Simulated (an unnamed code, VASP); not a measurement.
## TiPtC6N6: VASP beside the unnamed code

```
CELL_PARAMETERS angstrom
0.00000 5.30643 5.30643
5.30643 0.00000 5.30643
5.30643 5.30643 0.00000
ATOMIC_POSITIONS crystal
Ti 0.50000 0.50000 0.50000
Pt 0.00000 0.00000 0.00000
C 0.81009 0.18991 0.18991
C 0.18991 0.81009 0.18991
C 0.18991 0.18991 0.81009
C 0.18991 0.81009 0.81009
C 0.81009 0.18991 0.81009
C 0.81009 0.81009 0.18991
N 0.70035 0.29965 0.29965
N 0.29965 0.70035 0.29965
N 0.29965 0.29965 0.70035
N 0.29965 0.70035 0.70035
N 0.70035 0.29965 0.70035
N 0.70035 0.70035 0.29965
```

Alike in both runs: functional PBE; k mesh 4 × 4 × 4; occupations gaussian, width 0.1 eV; collinear spin.

The unnamed code relaxed the structure, and its values are those at the end. VASP's run is a single point on that final structure, the one shown.

|  | VASP | unnamed code |
| --- | --- | --- |
| version | VASP 6.6.1 | unnamed code |
| potentials or method | VASP PAW PBE potentials, release 64 (Ti_sv, Pt, C, N) | scalar-relativistic, plane waves, PAW |
| plane-wave cutoff (eV) | 520 | 420 |
| valence electrons in the cell | 76 | 84 |

```csv
,VASP,unnamed code,unnamed code less VASP
gap on the k mesh at the Fermi level (eV),none,none,-
pressure (GPa),0.4,0.1,-0.35
rms of the force components (eV/Å),0.219,0.004,-0.2149
net moment per atom (μB),0.14,0.14,0.000
size of the moment on the site where the two differ most (μB),1.22,0.98,-0.240
```

Site moments also hang on the region over which each program counts them. A gap of «none» marks a metal or a gap that the smearing closes. One of these differences is far larger than is usual between the two programs; its cause wasn't traced. VASP's potentials hold 76 valence electrons a cell and the unnamed code's 84, so a difference there can come from the potentials and not from the codes.

Spin-orbit coupling is off throughout. Noted on VASP's run: the standard files for N, O and F lose accuracy on very short bonds.

Cost of the runs:

- unnamed code: 204 s of wall time on 1 thread of an Arm Neoverse V1, started by `dft run input.yaml --threads 1 --pin off --max-ram 2560MiB --backend cpu --events-out ev --progress --plain --runs-dir out`.

Each time is that of a single run on a shared host, so it is rough. The unnamed code's time covers its whole relaxation, of 8 steps. The unnamed code was a development build.
